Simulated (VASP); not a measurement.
Runs of VASP 6.6.1 on Cu. The structure is that of space group P6_3/mmc (No. 194), or close to it. The cells are those of the table. This isn't the form of Cu at room conditions, which is fcc.

| task | cell | gap on the mesh (eV) | pressure (GPa) |
| --- | --- | --- | --- |
| single point | a = 2.361, b = 2.361, c = 3.846 Å, angles 90.0, 90.0, 120.0°, 2 atoms | none | (a) |
| single point | a = 2.496, b = 2.496, c = 4.044 Å, angles 90.0, 90.0, 120.0°, 2 atoms | none | 0.9 |
| relaxation of cell and atoms | relaxed to 45 GPa from a = 2.560, b = 2.560, c = 4.180 Å, angles 90.0, 90.0, 120.0°, 2 atoms | none | 45.1 |
| relaxation of cell and atoms | relaxed to 30 GPa from a = 2.560, b = 2.560, c = 4.180 Å, angles 90.0, 90.0, 120.0°, 2 atoms | none | 30.1 |

Alike in all rows: level LDA; potentials or basis VASP PAW LDA potentials, release 64 (Cu); no spin polarisation; k mesh 10 × 10 × 6; cutoff (eV) 600; smearing gaussian 0.1 eV.

Estimate the missing entries.

(a) 46.1.

Caveats: the cell is relaxed towards a set pressure, so the run minimises the enthalpy, not the energy (at least some runs); the cell stands under pressure (at least some runs).

A gap of «none» marks levels without a gap at the run's occupations.

Wall-clock times with 2 atoms in the input: LDA single point (2 runs), 9.1 to 17 s each; LDA cell relaxation (2 runs), 72 to 74 s each. They ran on one MPI rank of Intel Xeon (Emerald Rapids) or Intel Xeon 8481C. Launch command: `mpirun -np 1 vasp_std > vasp.out`. This isn't a like-for-like benchmark. The hosts were shared with other jobs, which can slow a run.
